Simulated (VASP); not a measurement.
**Al32Cu (a cell with a defect): single point with PBE+D3(BJ)**

System: Al32Cu (a cell with a defect).

```
Al Cu
1.0
     8.10000    0.00000    0.00000
     0.00000    8.10000    0.00000
     0.00000    0.00000    8.10000
Al Cu
32 1
Direct
  0.50459 0.99221 0.01679
  0.75414 0.24785 0.00376
  0.75392 0.99726 0.24972
  0.99963 0.99707 0.00374
  0.24588 0.24104 0.02628
  0.48672 0.49028 0.98274
  0.74440 0.74180 0.00413
  0.24853 0.99986 0.24985
  0.50468 0.25371 0.24980
  0.74718 0.49567 0.24963
  0.50463 0.99203 0.48261
  0.75421 0.24793 0.49563
  0.77917 0.99588 0.74982
  0.99958 0.50162 0.00108
  0.24850 0.75984 0.02107
  0.99335 0.25024 0.24990
  0.24645 0.49822 0.24990
  0.50200 0.73332 0.24959
  0.99979 0.99709 0.49582
  0.24619 0.24130 0.47419
  0.48714 0.49065 0.51660
  0.74455 0.74202 0.49544
  0.24552 0.99094 0.74998
  0.54370 0.19910 0.74933
  0.74292 0.49045 0.74984
  0.99306 0.74832 0.24971
  0.99946 0.50183 0.49846
  0.24860 0.75987 0.47820
  0.99779 0.25735 0.74979
  0.24515 0.59517 0.74940
  0.51861 0.77330 0.74980
  0.97261 0.74505 0.74991
  0.29135 0.31913 0.75063
```

| Quantity | Value |
| --- | --- |
| Program | VASP 6.6.1 |
| Task | single point |
| Functional | PBE |
| Dispersion | D3(BJ) |
| Potentials or basis | VASP PAW PBE potentials, release 64 (Al, Cu) |
| Cutoff | 520 eV |
| k mesh | 3 × 3 × 3 |
| Occupations | gaussian, width 0.15 eV |
| Spin | no spin polarisation |

```json
{"Pressure": "-0.2 GPa", "Largest force": "0.312 eV/Å", "Band gap on the k mesh": "zero (an odd number of electrons rules out a gap without spin polarisation)", "Dispersion energy per atom": "-0.347 eV"}
```

Forces in eV/Å, atoms in the order of the input:
```
Al   0.015  0.024 -0.084
Al   0.017  0.015  0.006
Al  -0.021 -0.009  0.002
Al  -0.010 -0.027 -0.020
Al  -0.025 -0.018  0.090
Al  -0.004 -0.026 -0.053
Al   0.011  0.004 -0.020
Al   0.022 -0.059  0.004
Al   0.006 -0.017  0.002
Al  -0.004  0.025  0.003
Al   0.013  0.022  0.083
Al   0.021  0.015 -0.007
Al  -0.121 -0.064 -0.001
Al   0.021  0.010 -0.012
Al   0.026  0.007 -0.051
Al  -0.004 -0.006  0.002
Al   0.018  0.039 -0.001
Al  -0.001  0.030  0.002
Al  -0.011 -0.023  0.026
Al  -0.024 -0.018 -0.086
Al  -0.004 -0.029  0.051
Al   0.010  0.000  0.018
Al   0.082  0.082 -0.005
Al   0.104  0.294  0.004
Al   0.054  0.066 -0.001
Al   0.023 -0.006  0.000
Al   0.019  0.005  0.010
Al   0.027  0.010  0.050
Al  -0.151 -0.080 -0.004
Al   0.039 -0.102  0.007
Al  -0.013 -0.056 -0.002
Al   0.103  0.057 -0.001
Cu  -0.240 -0.167 -0.014
```

Stress tensor (GPa, compression positive):
```
 0.05 -0.95 -0.01
-0.95 -0.48 -0.01
-0.01 -0.01 -0.31
```

Levels at points of the mesh, in eV from the Fermi level:
```csv
k point,band 50,band 51,band 52,band 53,band 54,band 55,band 56,band 57
"(0.00, 0.00, 0.00)",-0.51,-0.15,-0.06,0.12,0.21,0.33,0.33,0.80
```

Wall time 9.1 min on 1 thread of AMD EPYC 9R45 96-Core Processor (Zen 5) (shared host), peak memory 0.65 GiB.
